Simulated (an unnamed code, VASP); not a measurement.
## MnS in VASP and in the unnamed code

File INCAR:

```
PREC     = Accurate       # precision mode
ENCUT    = 680            # plane-wave cutoff, eV
EDIFF    = 1E-7           # SCF threshold, eV
ISMEAR   = -1             # smearing method
SIGMA    = 0.05           # smearing width, eV
LREAL    = False          # projectors in reciprocal space
LASPH    = True           # aspherical terms in the spheres
NELM     = 200            # most SCF steps
ALGO     = Normal         # electronic algorithm
ISIF     = 3              # what is computed and relaxed
LWAVE    = False          # write WAVECAR
LCHARG   = False          # write CHGCAR
ISPIN    = 2              # spin polarisation
MAGMOM   = 4 0            # initial moments
LORBIT   = 11             # projections on sites
LMAXMIX  = 4              # l up to which the mixer works
LDAU     = True           # DFT+U
LDAUTYPE = 2            
LDAUL    = 2 -1           # shell
LDAUU    = 8 0            # U, eV
LDAUJ    = 0 0          
LDAUPRINT= 1            
GGA      = PS             # functional
IBRION   = 2              # ionic algorithm
NSW      = 60             # ionic steps
EDIFFG   = -0.01          # ionic threshold
GGA_COMPAT= False        
NELMIN   = 4
```

Contents of KPOINTS:

```
Automatic mesh
0
Gamma
  9 9 9
```

The input POSCAR:

```
MnS
1.0
    0.0000000000      2.4734634191      2.4734634191
    2.4734634191      0.0000000000      2.4734634191
    2.4734634191      2.4734634191      0.0000000000
Mn S
1 1
Direct
    0.0000000000      0.0000000000      0.0000000000
    0.7500000000      0.7500000000      0.7500000000
```

input.yaml

```yaml
crystal:
  lattice:
    - [0.0, 2.4734634191, 2.4734634191]
    - [2.4734634191, 0.0, 2.4734634191]
    - [2.4734634191, 2.4734634191, 0.0]
  atoms:
    - { symbol: Mn, position: [0.0, 0.0, 0.0], spin: 4.0 }
    - { symbol: S, position: [0.75, 0.75, 0.75] }
hamiltonian:
  xc: pbesol
  pseudopotentials: { kind: paw }
  hubbard: { sites: [{ species: Mn, l: d, u_eff: 8.0 }] }
magnetization:
  spin_polarized: true
kpoints:
  mp_grid: { grid: [9, 9, 9] }
scf:
  occupations: { method: fermi_dirac, width: 0.05 }
output:
  forces: true
  stress: true
  eigenvalues: true
relax:
  f_tol: 0.01
  max_steps: 40
  cell: { stress_tol: 0.05 }
```

Alike in both runs: task relaxation of cell and atoms; functional PBEsol; k mesh 9 × 9 × 9; occupations fermi-dirac, width 0.05 eV; collinear spin; Hubbard terms Mn d U = 8.0 eV.

|  | VASP | unnamed code |
| --- | --- | --- |
| version | VASP 6.6.1 | unnamed code |
| potentials or method | VASP PAW PBE potentials, release 64 (Mn_sv, S) | unnamed-code PAW |
| plane-wave cutoff (eV) | 680 | 420 |
| valence electrons in the cell | 21 | 21 |

```tsv
	VASP	unnamed code	unnamed code less VASP
gap on the k mesh at the Fermi level, each at its own relaxed structure (eV)	1.53	1.28	-0.253
net moment per atom (μB)	2.50	2.50	0.000
size of the moment on the site where the two differ most (μB)	4.60	4.50	-0.103
relaxed volume (Å³/atom)	22.87	23.68	+0.814
relaxed length of the cell vector where the two differ most in proportion (Å)	4.014	4.061	+0.0471
```

VASP's potentials were made for PBE, not for PBEsol. Site moments also hang on the region over which each program counts them. The programs project onto different local orbitals, so the same U acts differently, and such runs can settle in different states.

Noted on VASP's run: the volume moved by over 15 %. Noted on the unnamed code's run: the magnetic or orbital state may not be the lowest; the volume moved by over 15 %; odd divisions of the mesh miss points on the zone boundary, where band edges often lie, so the gap on the mesh can be too wide; the plane-wave basis is chosen anew once the cell has moved, so the energies of steps on either side of that aren't comparable.

Cost of the runs:

- unnamed code: 33 s of wall time on 2 threads of an Arm Neoverse V1, started by `dft run input.yaml --threads 2 --pin off --max-ram 5632MiB --backend cpu --events-out ev --progress --plain --runs-dir out`.

Each time is that of a single run on a shared host, so it is rough. The unnamed code's time covers its whole relaxation, of 11 steps. The unnamed code was a development build. These times show the scale of the cost.
